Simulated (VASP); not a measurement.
CrSiS, 3 atoms in the cell. The structure is trigonal, space group R3m (No. 160). Conventional cell: a = 4.293 Å, b = 4.293 Å, c = 8.461 Å, α = 90.00°, β = 90.00°, γ = 120.00°. Cr (site symmetry 3m) has 4 S at 2.39 to 2.52 Å and 4 Si at 2.48 to 2.50 Å within 3.2 Å. Within 3.3 Å of Si (site symmetry 3m) lie 4 Cr at 2.48 to 2.50 Å and 6 S at 2.59 to 3.22 Å. Within 3.3 Å of S (site symmetry 3m) lie 4 Cr at 2.39 to 2.52 Å and 6 Si at 2.59 to 3.22 Å. The cell was generated, and may not be a known phase.

```yaml
Program: VASP 6.6.1
Task: single point
Functional: PBE
Potentials_or_basis: VASP PAW PBE potentials, release 64 (Cr_pv, Si, S)
Cutoff: 520 eV
k_mesh: 4 × 4 × 4
Occupations: gaussian, width 0.15 eV
Spin: collinear spin, ferromagnetic start
Starting_moments: "[3.0, 0.0, 0.0] μB"
Dipole_correction: no
Further_INCAR_settings: ALGO = Normal; EDIFF = 1e-06; NBANDS = 22
```

Potentials or basis: VASP PAW PBE potentials, release 64 (Cr_pv, Si, S).

Launch:

```console
$ cat potpaw_PBE.64/Cr_pv/POTCAR potpaw_PBE.64/Si/POTCAR potpaw_PBE.64/S/POTCAR > POTCAR
$ mpirun -np 1 vasp_std > vasp.out
```

Hardware: 1 thread of Oxide Virtual Turin-like Processor, on a shared host.

Q: How long does it take, and how much memory?

A: It took 28 s on 1 thread of Oxide Virtual Turin-like Processor, on a shared host, peak memory 0.15 GiB. Counts: scf iterations 15, k points 13.
